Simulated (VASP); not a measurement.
# Er3H (Pm-3m) in VASP: relaxation of cell and atoms with PBE

Aim: the relaxation of cell and atoms of Er3H with PBE.

Everything below comes from runs of VASP 6.6.1. Logs are shortened: lines on timing, memory, paths and dates and some standing lists are left out, and cuts for length are marked.

### 1 The cell of the first run

Symmetry: Pm-3m, No. 221, cubic system. Conventional cell: a = 4.753 Å, b = 4.753 Å, c = 4.753 Å, α = 90.00°, β = 90.00°, γ = 90.00°. Er (site symmetry 4/mmm) has 2 H at 2.38 Å within 3.1 Å. H (site symmetry m-3m) has 6 Er at 2.38 Å within 3.1 Å.

The cell was generated, and may not be a known phase.

### 2 Relaxation of cell and atoms, PBE

Contents of INCAR:

```
ALGO     = All            # electronic algorithm
EDIFF    = 1E-7           # SCF threshold, eV
EDIFFG   = -0.01          # ionic threshold
ENCUT    = 690            # plane-wave cutoff, eV
GGA      = PE             # functional
GGA_COMPAT= False        
IBRION   = 2              # ionic algorithm
ISEARCH  = 1            
ISIF     = 3              # what is computed and relaxed
ISMEAR   = 0              # smearing method
KPAR     = 4            
LASPH    = True           # aspherical terms in the spheres
LCHARG   = False          # write CHGCAR
LMAXMIX  = 6              # l up to which the mixer works
LREAL    = False          # projectors in reciprocal space
LWAVE    = False          # write WAVECAR
NELM     = 300            # most SCF steps
NELMIN   = 4            
NSW      = 100            # ionic steps
PREC     = Accurate       # precision mode
SIGMA    = 0.1            # smearing width, eV
```

Contents of KPOINTS:

```
k-points
0
Gamma
  10 10 10
```

Contents of POSCAR:

```
Er3H
1.0
    4.7530254973      0.0000000000      0.0000000000
    0.0000000000      4.7530254973      0.0000000000
    0.0000000000      0.0000000000      4.7530254973
Er H
3 1
Direct
    0.0000000000      0.5000000000      0.5000000000
    0.5000000000      0.0000000000      0.5000000000
    0.5000000000      0.5000000000      0.0000000000
    0.5000000000      0.5000000000      0.5000000000
```

Potentials or basis: VASP PAW PBE potentials, release 64 (Er, H).

The run is started by

```
> cat potpaw_PBE.64/Er/POTCAR potpaw_PBE.64/H/POTCAR > POTCAR
> mpirun -np 4 vasp_std > vasp.out
```

OUTCAR:

```text
EDIFF = 1E-7
   EDIFFG = -0.01
   ENCUT = 690
   GGA = PE
   IBRION = 2
   ISIF = 3
   ISMEAR = 0
   LASPH = True
   LREAL = False
   NELM = 300
   NELMIN = 4
   NSW = 100
   PREC = Accurate

 ion  position               nearest neighbor table
   1  0.000  0.500  0.500-   2 3.36   3 3.36   3 3.36   2 3.36   2 3.36   3 3.36   3 3.36   2 3.36

   2  0.500  0.000  0.500-   1 3.36   3 3.36   3 3.36   1 3.36   3 3.36   3 3.36   1 3.36   1 3.36

   3  0.500  0.500  0.000-   1 3.36   2 3.36   1 3.36   2 3.36   2 3.36   2 3.36   1 3.36   1 3.36

   4  0.500  0.500  0.500-

  LATTYP: Found a simple cubic cell.
 ALAT       =     4.7530254973

  Lattice vectors:

 A1 = (   4.7530254973,   0.0000000000,   0.0000000000)
 A2 = (   0.0000000000,   4.7530254973,   0.0000000000)
 A3 = (   0.0000000000,   0.0000000000,   4.7530254973)

Analysis of symmetry for initial positions (statically):
=====================================================================
 Subroutine PRICEL returns:
 Original cell was already a primitive cell.

 Routine SETGRP: Setting up the symmetry group for a
 simple cubic supercell.

 Subroutine GETGRP returns: Found 48 space group operations
 (whereof 48 operations were pure point group operations)
 out of a pool of 48 trial point group operations.

The static configuration has the point symmetry O_h .

Analysis of symmetry for dynamics (positions and initial velocities):
=====================================================================
 Subroutine PRICEL returns:
 Original cell was already a primitive cell.

 Routine SETGRP: Setting up the symmetry group for a
 simple cubic supercell.

 Subroutine GETGRP returns: Found 48 space group operations
 (whereof 48 operations were pure point group operations)
 out of a pool of 48 trial point group operations.

The dynamic configuration has the point symmetry O_h .

 Subroutine INISYM returns: Found 48 space group operations
 (whereof 48 operations are pure point group operations),
 and found     1 'primitive' translations

----------------------------------------------------------------------------------------

                                     Primitive cell

  volume of cell :     107.3768

  direct lattice vectors                    reciprocal lattice vectors
     4.753025497  0.000000000  0.000000000     0.210392307  0.000000000  0.000000000
     0.000000000  4.753025497  0.000000000     0.000000000  0.210392307  0.000000000
     0.000000000  0.000000000  4.753025497     0.000000000  0.000000000  0.210392307

  length of vectors
     4.753025497  4.753025497  4.753025497     0.210392307  0.210392307  0.210392307

  position of ions in fractional coordinates (direct lattice)
     0.000000000  0.500000000  0.500000000
     0.500000000  0.000000000  0.500000000
     0.500000000  0.500000000  0.000000000
     0.500000000  0.500000000  0.500000000

  ion indices of the primitive-cell ions
   primitive index   ion index
                 1           1
                 2           2
                 3           3
                 4           4

----------------------------------------------------------------------------------------

 KPOINTS: k-points

Automatic generation of k-mesh.
 Grid dimensions read from file:
 generate k-points for:   10   10   10

 Generating k-lattice:

  Cartesian coordinates                     Fractional coordinates (reciprocal lattice)
     0.021039231  0.000000000  0.000000000     0.100000000  0.000000000  0.000000000
     0.000000000  0.021039231  0.000000000     0.000000000  0.100000000  0.000000000
     0.000000000  0.000000000  0.021039231     0.000000000  0.000000000  0.100000000

  Length of vectors
     0.021039231  0.021039231  0.021039231

  Shift w.r.t. Gamma in fractional coordinates (k-lattice)
     0.000000000  0.000000000  0.000000000

 Subroutine IBZKPT returns following result:
 ===========================================

 Found     56 irreducible k-points:

 Following reciprocal coordinates:
            Coordinates               Weight
  0.000000  0.000000  0.000000      1.000000
  0.100000  0.000000  0.000000      6.000000
  0.200000  0.000000  0.000000      6.000000
  0.300000  0.000000  0.000000      6.000000
  0.400000  0.000000  0.000000      6.000000
  0.500000  0.000000  0.000000      3.000000
[... 16 lines left out ...]
  0.200000  0.100000  0.100000     24.000000
  0.300000  0.100000  0.100000     24.000000
 [... further k-points ...]
   k-points           NKPTS =     56   k-points in BZ     NKDIM =     56   number of bands    NBANDS=     40
   number of dos      NEDOS =    301   number of ions     NIONS =      4
   total plane-waves  NPLWV =  74088
   dimension x,y,z NGX =    42 NGY =   42 NGZ =   42
   dimension x,y,z NGXF=    84 NGYF=   84 NGZF=   84
   ions per type =               3   1
   NGX,Y,Z   is equivalent  to a cutoff of  14.69, 14.69, 14.69 a.u.
   NGXF,Y,Z  is equivalent  to a cutoff of  29.38, 29.38, 29.38 a.u.
 SYSTEM =  unknown system
   PREC   = accura    normal or accurate (medium, high low for compatibility)
   ISTART =      0    job   : 0-new  1-cont  2-samecut
   ICHARG =      2    charge: 1-file 2-atom 10-const
   ISPIN  =      1    spin polarized calculation?
   LNONCOLLINEAR =      F non collinear calculations
   LSORBIT =      F    spin-orbit coupling
   LASPH  =      T    aspherical Exc in radial PAW
   ENCUT  =  690.0 eV  50.71 Ry    7.12 a.u.  10.18 10.18 10.18*2*pi/ulx,y,z
   NELM   =    300;   NELMIN=  4; NELMDL= -5     # of ELM steps
   EDIFF  = 0.1E-06   stopping-criterion for ELM
   LREAL  =      F    real-space projection
   EDIFFG = -.1E-01   stopping-criterion for IOM
   NSW    =    100    number of steps for IOM
   IBRION =      2    ionic relax: 0-MD 1-quasi-New 2-CG
   NFREE  =      1    steps in history (QN), initial steepest desc. (CG)
   ISIF   =      3    stress and relaxation
   ISYM   =      2    0-nonsym 1-usesym 2-fastsym
   POTIM  = 0.5000    time-step for ionic-motion
   TEBEG  =    0.0;   TEEND  =   0.0 temperature during run
   PSTRESS=    0.0 pullay stress
   NELECT =      67.0000    total number of electrons
   NUPDOWN=      -1.0000    fix difference up-down
   EMIN   =  10.00;   EMAX   =-10.00  energy-range for DOS
   EFERMI =   0.00;   METHOD = LEGACY
   ISMEAR =     0;   SIGMA  =   0.10  broadening in eV -4-tet -1-fermi 0-gaus
   EFERMI_NEDOS =   21; number of points for ismear=-14 and -15
   IALGO  =     58    algorithm
   IMIX   =      4    mixing-type and parameters
     AMIX     =   0.40;   BMIX     =  1.00
     AMIX_MAG =   1.60;   BMIX_MAG =  1.00
  volume/ion in A,a.u.               =      26.84       181.15
  Fermi-wavevector in a.u.,A,eV,Ry     =   1.398931  2.643596 26.626709  1.957008
  Thomas-Fermi vector in A             =   2.522040
   LORBIT       =      0    0 simple, 1 ext, 2 COOP (PROOUT), +10 PAW based schemes
   GGA     = PE    functional components
   LHFCALC =     F    Hartree Fock is set to
   AEXX    =    0.0000 exact exchange contribution
   IVDW    =     0    specifies the selected vdW correction
   LEPSILON=     F    determine dielectric tensor
   LRPA    =     F    only Hartree local field effects (RPA)
 conjugate gradient relaxation of ions
 non-spin polarized calculation
 Gauss-broadening in eV      SIGMA  =   0.10
  energy-cutoff  :      690.00
  volume of cell :      107.38
 maximum number of plane-waves:      4468
 NGX is ok and might be reduce to    42

--------------------------------------- Ionic step        1  -------------------------------------------

 number of electron      66.9999973 magnetization

 Free energy of the ion-electron system (eV)
  ---------------------------------------------------
  ext. energy  EPLUGINS =         0.00000000
  ---------------------------------------------------
  free energy    TOTEN  =       -14.35123170 eV

  energy without entropy =      -13.90743771  energy(sigma->0) =      -14.12933471

------------------------ aborting loop because EDIFF is reached ----------------------------------------

  FORCE on cell =-STRESS in cart. coord.  units (eV):
  Direction    XX          YY          ZZ          XY          YZ          ZX
  --------------------------------------------------------------------------------------
  -------------------------------------------------------------------------------------
  Total        1.7315871      1.7315871      1.7315871      0.0000000     -0.0000000      0.0000000
  in kB       25.8371427     25.8371427     25.8371427      0.0000000     -0.0000000      0.0000000
  external PRESSURE =      25.8371427 kB  Pullay stress =       0.0000000 kB
[... 99 lines left out ...]
  energy  without entropy=      -13.9469864247  energy(sigma->0) =      -14.19728216

--------------------------------------- Ionic step        4  -------------------------------------------

 number of electron      67.0000050 magnetization

 Free energy of the ion-electron system (eV)
  ---------------------------------------------------
  ext. energy  EPLUGINS =         0.00000000
  ---------------------------------------------------
  free energy    TOTEN  =       -14.45001001 eV

  energy without entropy =      -13.95639629  energy(sigma->0) =      -14.20320315

 E-fermi :   1.3128     XC(G=0):  -8.9653

 val. band max:        1.3128165896   @ k =   0.4000   0.4000   0.1000
 cond. band min:       1.3130738589   @ k =   0.5000   0.4000   0.2000
 fundamental gap:      0.0002572693
 Fermi energy:         1.3127977465

 k-point     1 :       0.0000    0.0000    0.0000
  band No.  band energies     occupation
      1     -47.0109      2.00000
      2     -46.9562      2.00000
      3     -46.9562      2.00000
      4     -21.6701      2.00000
      5     -21.6701      2.00000
      6     -21.6701      2.00000
[... 1021 lines left out ...]
     39       2.2599      0.00000
     40       2.3164      0.00000

 [... further k-points ...]

------------------------ aborting loop because EDIFF is reached ----------------------------------------

  FORCE on cell =-STRESS in cart. coord.  units (eV):
  Direction    XX          YY          ZZ          XY          YZ          ZX
  --------------------------------------------------------------------------------------
  -------------------------------------------------------------------------------------
  Total       -0.0102925     -0.0102925     -0.0102925     -0.0000000     -0.0000000      0.0000000
  in kB       -0.1364306     -0.1364306     -0.1364306     -0.0000000     -0.0000000      0.0000000
  external PRESSURE =      -0.1364306 kB  Pullay stress =       0.0000000 kB
[... 19 lines left out ...]
  FREE ENERGIE OF THE ION-ELECTRON SYSTEM (eV)
  ---------------------------------------------------
  free  energy   TOTEN  =       -14.4500100056 eV

  energy  without entropy=      -13.9563970078  energy(sigma->0) =      -14.20320351

 reached required accuracy - stopping structural energy minimisation
```

It took 40 min on 4 MPI ranks of Intel Xeon Platinum 8488C (Sapphire Rapids), shared host; peak memory 0.8 GiB.

Results:

```yaml
Free_energy: -14.4500 eV
Relaxed_volume: 30.22 Å³/atom
Relaxed_cell: a = 4.944 Å, b = 4.944 Å, c = 4.944 Å, α = 90.00°, β = 90.00°, γ = 90.00°
Space_group_after_relaxing_to_0.1_Å: Pm-3m (No. 221)
Energy_gained_by_relaxing: 24.7 meV/atom
Ionic_steps: 4
Pressure_after_relaxing: 0.0 GPa
Band_gap_on_the_k_mesh: zero (an odd number of electrons rules out a gap without spin polarisation)
```

Step by step:
| step | energy change (eV) | largest force (eV/Å) | pressure (GPa) | volume (Å³) |
| --- | --- | --- | --- | --- |
| 1 | 0.0000 | 0.0000 | 2.58 | 107.38 |
| 2 | -0.0774 | 0.0000 | 1.10 | 114.25 |
| 3 | -0.0963 | 0.0000 | -0.33 | 123.05 |
| 4 | -0.0988 | 0.0000 | -0.01 | 120.87 |

Final structure:
```yaml
crystal:
  lattice:
    - [4.94432, 0.00000, 0.00000]
    - [0.00000, 4.94432, 0.00000]
    - [0.00000, 0.00000, 4.94432]
  atoms:
    - { symbol: Er, position: [0.00000, 0.50000, 0.50000] }
    - { symbol: Er, position: [0.50000, 0.00000, 0.50000] }
    - { symbol: Er, position: [0.50000, 0.50000, 0.00000] }
    - { symbol: H, position: [0.50000, 0.50000, 0.50000] }
```

Caveat: spin-orbit coupling is left out, which moves the levels of the heavy elements; semilocal functionals describe open f shells poorly, which spoils levels, moments and volumes.
